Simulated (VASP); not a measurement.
# Co (Fm-3m) in VASP: notebook

The runs below take Co through single point, with BLYP.

All numbers are computed with VASP 6.6.1; they aren't measurements. Logs are shortened: lines on timing, memory, paths and dates and some standing lists are left out, and cuts for length are marked.

### 1 The cell of the first run

It takes space group Fm-3m (No. 225, cubic). Conventional cell: a = 3.363 Å, b = 3.363 Å, c = 3.363 Å, α = 90.00°, β = 90.00°, γ = 90.00°. Co (site symmetry m-3m) has 12 Co at 2.38 Å within 3.1 Å.

This isn't the form of Co at room conditions, which is hcp.

### 2 Single point, BLYP (9.50 Å³/atom)

The input, INCAR:

```
SYSTEM = Co
AGGAC = 1.0 ; AGGAX = 1.0
ALDAC = 0.0 ; ALDAX = 1.0
ALGO = Normal ; EDIFF = 1E-6
ENCUT = 600 ; GGA = B5
GGA_COMPAT = .False. ; ISIF = 2
ISMEAR = -1 ; LASPH = .True.
LCHARG = .False. ; LREAL = .False.
LWAVE = .False. ; NBANDS = 10
NELM = 120 ; PREC = Accurate
SIGMA = 0.1
```

The input, KPOINTS:

```
k-points
0
Gamma
  17 17 17
  0 0 0
```

The input, POSCAR:

```
Co
1.0
    0.0000000000      1.6812786870      1.6812786870
    1.6812786870      0.0000000000      1.6812786870
    1.6812786870      1.6812786870      0.0000000000
Co
1
Direct
    0.0000000000      0.0000000000      0.0000000000
```

Potentials or basis: VASP PAW PBE potentials, release 64 (Co).

Launch:

```
$ cat potpaw_PBE.64/Co/POTCAR > POTCAR
$ mpirun -np 1 vasp_std > vasp.out
```

OUTCAR:

```text
SYSTEM = Co
   EDIFF = 1E-6
   ENCUT = 600
   GGA = B5
   ISIF = 2
   ISMEAR = -1
   LASPH = .True.
   LREAL = .False.
   NELM = 120
   PREC = Accurate

 ion  position               nearest neighbor table
   1  0.000  0.000  0.000-

  LATTYP: Found a face centered cubic cell.
 ALAT       =     3.3625573740

  Lattice vectors:

 A1 = (   0.0000000000,   1.6812786870,   1.6812786870)
 A2 = (   1.6812786870,   0.0000000000,   1.6812786870)
 A3 = (   1.6812786870,   1.6812786870,   0.0000000000)

Analysis of symmetry for initial positions (statically):
=====================================================================
 Subroutine PRICEL returns:
 Original cell was already a primitive cell.

 Routine SETGRP: Setting up the symmetry group for a
 face centered cubic supercell.

 Subroutine GETGRP returns: Found 48 space group operations
 (whereof 48 operations were pure point group operations)
 out of a pool of 48 trial point group operations.

The static configuration has the point symmetry O_h .

Analysis of symmetry for dynamics (positions and initial velocities):
=====================================================================
 Subroutine PRICEL returns:
 Original cell was already a primitive cell.

 Routine SETGRP: Setting up the symmetry group for a
 face centered cubic supercell.

 Subroutine GETGRP returns: Found 48 space group operations
 (whereof 48 operations were pure point group operations)
 out of a pool of 48 trial point group operations.

The dynamic configuration has the point symmetry O_h .

 Subroutine INISYM returns: Found 48 space group operations
 (whereof 48 operations are pure point group operations),
 and found     1 'primitive' translations

----------------------------------------------------------------------------------------

                                     Primitive cell

  volume of cell :       9.5049

  direct lattice vectors                    reciprocal lattice vectors
     0.000000000  1.681278687  1.681278687    -0.297392695  0.297392695  0.297392695
     1.681278687  0.000000000  1.681278687     0.297392695 -0.297392695  0.297392695
     1.681278687  1.681278687  0.000000000     0.297392695  0.297392695 -0.297392695

  length of vectors
     2.377687121  2.377687121  2.377687121     0.515099258  0.515099258  0.515099258

  position of ions in fractional coordinates (direct lattice)
     0.000000000  0.000000000  0.000000000

  ion indices of the primitive-cell ions
   primitive index   ion index
                 1           1

----------------------------------------------------------------------------------------

 KPOINTS: k-points

Automatic generation of k-mesh.
 Grid dimensions read from file:
 generate k-points for:   17   17   17

 Generating k-lattice:

  Cartesian coordinates                     Fractional coordinates (reciprocal lattice)
    -0.017493688  0.017493688  0.017493688     0.058823529  0.000000000  0.000000000
     0.017493688 -0.017493688  0.017493688     0.000000000  0.058823529  0.000000000
     0.017493688  0.017493688 -0.017493688     0.000000000  0.000000000  0.058823529

  Length of vectors
     0.030299956  0.030299956  0.030299956

  Shift w.r.t. Gamma in fractional coordinates (k-lattice)
     0.000000000  0.000000000  0.000000000

 Subroutine IBZKPT returns following result:
 ===========================================

 Found    165 irreducible k-points:

 Following reciprocal coordinates:
            Coordinates               Weight
  0.000000  0.000000  0.000000      1.000000
  0.058824  0.000000  0.000000      8.000000
  0.117647  0.000000  0.000000      8.000000
  0.176471  0.000000  0.000000      8.000000
  0.235294  0.000000  0.000000      8.000000
  0.294118  0.000000  0.000000      8.000000
[... 16 lines left out ...]
 -0.176471  0.058824  0.000000     24.000000
 -0.117647  0.058824  0.000000     24.000000
 [... further k-points ...]
   k-points           NKPTS =    165   k-points in BZ     NKDIM =    165   number of bands    NBANDS=     10
   number of dos      NEDOS =    301   number of ions     NIONS =      1
   total plane-waves  NPLWV =   8000
   dimension x,y,z NGX =    20 NGY =   20 NGZ =   20
   dimension x,y,z NGXF=    40 NGYF=   40 NGZF=   40
   ions per type =               1
   NGX,Y,Z   is equivalent  to a cutoff of  13.98, 13.98, 13.98 a.u.
   NGXF,Y,Z  is equivalent  to a cutoff of  27.97, 27.97, 27.97 a.u.
 SYSTEM =  Co
   PREC   = accura    normal or accurate (medium, high low for compatibility)
   ISTART =      0    job   : 0-new  1-cont  2-samecut
   ICHARG =      2    charge: 1-file 2-atom 10-const
   ISPIN  =      1    spin polarized calculation?
   LNONCOLLINEAR =      F non collinear calculations
   LSORBIT =      F    spin-orbit coupling
   LASPH  =      T    aspherical Exc in radial PAW
   ENCUT  =  600.0 eV  44.10 Ry    6.64 a.u.   4.75  4.75  4.75*2*pi/ulx,y,z
   NELM   =    120;   NELMIN=  2; NELMDL= -5     # of ELM steps
   EDIFF  = 0.1E-05   stopping-criterion for ELM
   LREAL  =      F    real-space projection
   EDIFFG = 0.1E-04   stopping-criterion for IOM
   NSW    =      0    number of steps for IOM
   IBRION =     -1    ionic relax: 0-MD 1-quasi-New 2-CG
   NFREE  =      0    steps in history (QN), initial steepest desc. (CG)
   ISIF   =      2    stress and relaxation
   ISYM   =      2    0-nonsym 1-usesym 2-fastsym
   POTIM  = 0.5000    time-step for ionic-motion
   TEBEG  =    0.0;   TEEND  =   0.0 temperature during run
   PSTRESS=    0.0 pullay stress
   NELECT =       9.0000    total number of electrons
   NUPDOWN=      -1.0000    fix difference up-down
   EMIN   =  10.00;   EMAX   =-10.00  energy-range for DOS
   EFERMI =   0.00;   METHOD = LEGACY
   ISMEAR =    -1;   SIGMA  =   0.10  broadening in eV -4-tet -1-fermi 0-gaus
   EFERMI_NEDOS =   21; number of points for ismear=-14 and -15
   IALGO  =     38    algorithm
   IMIX   =      4    mixing-type and parameters
     AMIX     =   0.40;   BMIX     =  1.00
     AMIX_MAG =   1.60;   BMIX_MAG =  1.00
  volume/ion in A,a.u.               =       9.50        64.14
  Fermi-wavevector in a.u.,A,eV,Ry     =   1.607580  3.037886 35.161725  2.584314
  Thomas-Fermi vector in A             =   2.703586
   LORBIT       =      0    0 simple, 1 ext, 2 COOP (PROOUT), +10 PAW based schemes
   GGA     = B5    functional components
   LHFCALC =     F    Hartree Fock is set to
   AEXX    =    0.0000 exact exchange contribution
   IVDW    =     0    specifies the selected vdW correction
   LEPSILON=     F    determine dielectric tensor
   LRPA    =     F    only Hartree local field effects (RPA)
 non-spin polarized calculation
  energy-cutoff  :      600.00
  volume of cell :        9.50
 maximum number of plane-waves:       331
   NGX =  9   NGY =  9   NGZ =  9

 number of electron       8.9999999 magnetization

 Free energy of the ion-electron system (eV)
  ---------------------------------------------------
  ext. energy  EPLUGINS =         0.00000000
  ---------------------------------------------------
  free energy    TOTEN  =        -5.76423470 eV

  energy without entropy =       -5.69772162  energy(sigma->0) =       -5.73097816

 E-fermi :  12.7130     XC(G=0): -13.5965

 val. band max:       12.7038865624   @ k =   0.4118   0.2353   0.0588
 cond. band min:      12.7202572468   @ k =   0.4118   0.2941   0.0588
 fundamental gap:      0.0163706844
 Fermi energy:        12.7129764979

 k-point     1 :       0.0000    0.0000    0.0000
  band No.  band energies     occupation
      1       3.2504      2.00000
      2      10.5473      2.00000
      3      10.5473      2.00000
      4      10.5473      2.00000
      5      12.0484      1.99740
      6      12.0484      1.99740
      7      37.1814      0.00000
      8      42.5951      0.00000
      9      42.5951      0.00000
     10      42.5951      0.00000

 k-point     2 :       0.0588    0.0000    0.0000
  band No.  band energies     occupation
      1       3.4037      2.00000
      2      10.4949      2.00000
      3      10.5897      2.00000
      4      10.5897      2.00000
      5      12.0286      1.99787
      6      12.0286      1.99787
      7      37.0008      0.00000
      8      40.9112      0.00000
      9      42.4332      0.00000
     10      42.4332      0.00000

 k-point     3 :       0.1176    0.0000    0.0000
  band No.  band energies     occupation
      1       3.8531      2.00000
      2      10.3558      2.00000
      3      10.6972      2.00000
      4      10.6972      2.00000
      5      11.9893      1.99856
      6      11.9893      1.99856
      7      35.8029      0.00000
      8      39.0301      0.00000
      9      42.0682      0.00000
     10      42.0682      0.00000

 k-point     4 :       0.1765    0.0000    0.0000
  band No.  band energies     occupation
      1       4.5626      2.00000
      2      10.1839      2.00000
      3      10.8053      2.00000
      4      10.8053      2.00000
      5      11.9946      1.99848
      6      11.9946      1.99848
      7      33.1831      0.00000
      8      38.3411      0.00000
      9      41.6669      0.00000
     10      41.6669      0.00000
[... 222 lines left out ...]
 k-point    22 :      -0.2353    0.0588    0.0000
  band No.  band energies     occupation
      1       5.8801      2.00000
      2       9.9980      2.00000
      3      10.7898      2.00000
      4      10.8759      2.00000
      5      11.9814      1.99867
      6      12.4835      1.81685
      7      29.3300      0.00000
      8      36.4607      0.00000
      9      40.2538      0.00000
     10      43.3460      0.00000

 k-point    23 :      -0.1765    0.0588    0.0000
  band No.  band energies     occupation
      1       4.9686      2.00000
      2      10.0661      2.00000
      3      10.8383      2.00000
      4      10.8889      2.00000
      5      11.8166      1.99974
      6      12.2338      1.98354
      7      32.2949      0.00000
      8      36.9614      0.00000
      9      40.8363      0.00000
     10      43.4442      0.00000

 k-point    24 :      -0.1176    0.0588    0.0000
  band No.  band energies     occupation
      1       4.1930      2.00000
      2      10.2355      2.00000
      3      10.7779      2.00000
      4      10.7840      2.00000
      5      11.8367      1.99969
      6      12.1087      1.99526
      7      35.0871      0.00000
      8      37.6676      0.00000
      9      41.0928      0.00000
     10      43.4553      0.00000

 [... further k-points ...]

------------------------ aborting loop because EDIFF is reached ----------------------------------------

  FORCE on cell =-STRESS in cart. coord.  units (eV):
  Direction    XX          YY          ZZ          XY          YZ          ZX
  --------------------------------------------------------------------------------------
  -------------------------------------------------------------------------------------
  Total        2.2177940      2.2177940      2.2177940      0.0000000      0.0000000     -0.0000000
  in kB      373.8373341    373.8373341    373.8373341      0.0000000      0.0000000     -0.0000000
  external PRESSURE =     373.8373341 kB  Pullay stress =       0.0000000 kB

 VOLUME and BASIS-vectors are now :
 -----------------------------------------------------------------------------
  energy-cutoff  :      600.00
  volume of cell :        9.50
      direct lattice vectors                 reciprocal lattice vectors
     0.000000000  1.681278687  1.681278687    -0.297392695  0.297392695  0.297392695
     1.681278687  0.000000000  1.681278687     0.297392695 -0.297392695  0.297392695
     1.681278687  1.681278687  0.000000000     0.297392695  0.297392695 -0.297392695

 POSITION                                       TOTAL-FORCE (eV/Angst)
 -----------------------------------------------------------------------------------
      0.00000      0.00000      0.00000         0.000000     -0.000000     -0.000000
 -----------------------------------------------------------------------------------
    total drift:                                0.000000      0.000000      0.000000

  FREE ENERGIE OF THE ION-ELECTRON SYSTEM (eV)
  ---------------------------------------------------
  free  energy   TOTEN  =        -5.7642347034 eV

  energy  without entropy=       -5.6977216166  energy(sigma->0) =       -5.73097816
```

Run time: 16 s. Hardware: 1 thread of Intel Xeon Platinum 8488C (Sapphire Rapids), shared host; peak memory 0.13 GiB.

Results:

```
Free energy            : -5.7642 eV
Pressure               : 37.4 GPa
Band gap on the k mesh : zero (an odd number of electrons rules out a gap without spin polarisation)
```

Caveat: the cell stands under pressure; the PAW data sets were made with another functional, which shifts forces and pressure a little; the run has no spin polarisation. Spin polarisation is off, so any magnetic state and its effect on volume and gap are missing.

### 3 Single point, BLYP (9.94 Å³/atom)

This run uses another cell than the first one, of 9.94 Å³/atom.

The input, INCAR:

```
SYSTEM = Co
PREC = Accurate
ENCUT = 600
EDIFF = 1E-6
ISMEAR = -1
SIGMA = 0.1
LREAL = .FALSE.
LASPH = .TRUE.
NELM = 120
ALGO = Normal
ISIF = 2
LWAVE = .FALSE.
LCHARG = .TRUE.
GGA = B5
ALDAX = 1.0
AGGAX = 1.0
AGGAC = 1.0
ALDAC = 0.0
LELF = .TRUE.
LVHAR = .TRUE.
NBANDS = 10
GGA_COMPAT = .FALSE.
```

The input, KPOINTS:

```
regular mesh
0
G
  17 17 17
  0 0 0
```

The input, POSCAR:

```
Co
1.0
    0.0000000000      1.7063760989      1.7063760989
    1.7063760989      0.0000000000      1.7063760989
    1.7063760989      1.7063760989      0.0000000000
Co
1
Direct
    0.0000000000      0.0000000000      0.0000000000
```

Potentials or basis: VASP PAW PBE potentials, release 64 (Co).

Launch:

```
$ cat potpaw_PBE.64/Co/POTCAR > POTCAR
$ mpirun -np 1 vasp_std > vasp.out
```

OUTCAR:

```text
SYSTEM = Co
   PREC = Accurate
   ENCUT = 600
   EDIFF = 1E-6
   ISMEAR = -1
   LREAL = .FALSE.
   LASPH = .TRUE.
   NELM = 120
   ISIF = 2
   GGA = B5

 ion  position               nearest neighbor table
   1  0.000  0.000  0.000-

  LATTYP: Found a face centered cubic cell.
 ALAT       =     3.4127521978

  Lattice vectors:

 A1 = (   0.0000000000,   1.7063760989,   1.7063760989)
 A2 = (   1.7063760989,   0.0000000000,   1.7063760989)
 A3 = (   1.7063760989,   1.7063760989,   0.0000000000)

Analysis of symmetry for initial positions (statically):
=====================================================================
 Subroutine PRICEL returns:
 Original cell was already a primitive cell.

 Routine SETGRP: Setting up the symmetry group for a
 face centered cubic supercell.

 Subroutine GETGRP returns: Found 48 space group operations
 (whereof 48 operations were pure point group operations)
 out of a pool of 48 trial point group operations.

The static configuration has the point symmetry O_h .

Analysis of symmetry for dynamics (positions and initial velocities):
[... 160 lines left out ...]
 fundamental gap:      0.0149980157
 Fermi energy:        11.9601573432

 k-point     1 :       0.0000    0.0000    0.0000
  band No.  band energies     occupation
      1       2.7983      2.00000
      2       9.9343      2.00000
      3       9.9343      2.00000
      4       9.9343      2.00000
      5      11.3379      1.99604
      6      11.3379      1.99604
      7      36.0923      0.00000
      8      41.1538      0.00000
      9      41.1538      0.00000
     10      41.1538      0.00000
[... 287 lines left out ...]
 k-point    24 :      -0.1176    0.0588    0.0000
  band No.  band energies     occupation
      1       3.7100      2.00000
      2       9.6435      2.00000
      3      10.1508      2.00000
      4      10.1562      2.00000
      5      11.1415      1.99944
      6      11.3951      1.99299
      7      33.7997      0.00000
      8      36.3545      0.00000
      9      39.6724      0.00000
     10      41.9633      0.00000

 [... further k-points ...]

------------------------ aborting loop because EDIFF is reached ----------------------------------------

  FORCE on cell =-STRESS in cart. coord.  units (eV):
  Direction    XX          YY          ZZ          XY          YZ          ZX
  --------------------------------------------------------------------------------------
  -------------------------------------------------------------------------------------
  Total        1.3521191      1.3521191      1.3521191      0.0000000     -0.0000000     -0.0000000
  in kB      218.0074056    218.0074056    218.0074056      0.0000000     -0.0000000     -0.0000000
  external PRESSURE =     218.0074056 kB  Pullay stress =       0.0000000 kB

 VOLUME and BASIS-vectors are now :
 -----------------------------------------------------------------------------
  energy-cutoff  :      600.00
  volume of cell :        9.94
      direct lattice vectors                 reciprocal lattice vectors
     0.000000000  1.706376099  1.706376099    -0.293018638  0.293018638  0.293018638
     1.706376099  0.000000000  1.706376099     0.293018638 -0.293018638  0.293018638
     1.706376099  1.706376099  0.000000000     0.293018638  0.293018638 -0.293018638

 POSITION                                       TOTAL-FORCE (eV/Angst)
 -----------------------------------------------------------------------------------
      0.00000      0.00000      0.00000         0.000000      0.000000      0.000000
 -----------------------------------------------------------------------------------
    total drift:                                0.000000      0.000000      0.000000

  FREE ENERGIE OF THE ION-ELECTRON SYSTEM (eV)
  ---------------------------------------------------
  free  energy   TOTEN  =        -5.8435665419 eV

  energy  without entropy=       -5.7722203727  energy(sigma->0) =       -5.80789346
```

Wall time 15 s (1 thread of Intel Xeon Platinum 8488C (Sapphire Rapids), shared host); peak memory 0.14 GiB.

What came out:

```yaml
Free_energy: -5.8436 eV
Pressure: 21.8 GPa
Band_gap_on_the_k_mesh: zero (an odd number of electrons rules out a gap without spin polarisation)
```

Caveat: the cell stands under pressure; the PAW data sets were made with another functional, which shifts forces and pressure a little; the run has no spin polarisation. Spin polarisation is off, so any magnetic state and its effect on volume and gap are missing.
